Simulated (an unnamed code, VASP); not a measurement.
Two plane-wave programs on B

```
B
1.0
     2.42039    1.39741    4.13098
    -2.42039    1.39741    4.13098
     0.00000   -2.79482    4.13098
B
12
Direct
  0.01047 0.65431 0.01047
  0.01047 0.01047 0.65431
  0.65431 0.01047 0.01047
  0.34569 0.98953 0.98953
  0.98953 0.34569 0.98953
  0.98953 0.98953 0.34569
  0.22147 0.63000 0.22147
  0.22147 0.22147 0.63000
  0.63000 0.22147 0.22147
  0.37000 0.77853 0.77853
  0.77853 0.37000 0.77853
  0.77853 0.77853 0.37000
```

Alike in both runs: functional LDA; k mesh 9 × 9 × 9; occupations gaussian, width 0.02 eV; no spin polarisation.

The unnamed code relaxed the structure, and its values are those at the end. VASP's run is a single point on that final structure, the one shown.

|  | VASP | unnamed code |
| --- | --- | --- |
| version | VASP 6.6.1 | unnamed code |
| potentials or method | VASP PAW LDA potentials, release 64 (B), cutoff 520 eV | scalar-relativistic, plane waves, PAW |
| valence electrons in the cell | 36 | 36 |

|  | VASP | unnamed code | unnamed code less VASP |
| --- | --- | --- | --- |
| gap on the k mesh at the Fermi level (eV) | 1.39 | 1.39 | +0.002 |
| least direct gap on the mesh (eV) | 1.72 | 1.72 | +0.002 |
| pressure (GPa) | 0.4 | 0.0 | -0.38 |
| rms of the force components (eV/Å) | 0.010 | 0.000 | -0.0102 |

LDA's correlation is that of Perdew and Zunger in VASP and of Perdew and Wang (1992) in the unnamed code.

Cost of the runs:

- unnamed code: 19 s of wall time on 8 threads of an Intel Xeon Platinum 8259CL (Skylake/Cascade Lake), started by `dft run input.yaml --threads 8 --pin off --max-ram 22528MiB --backend cpu --events-out ev --progress --plain --runs-dir out`.

Each run was timed once on a shared host, so it is rough. The unnamed code's time covers its whole relaxation, of 6 steps. The unnamed code was a development build.
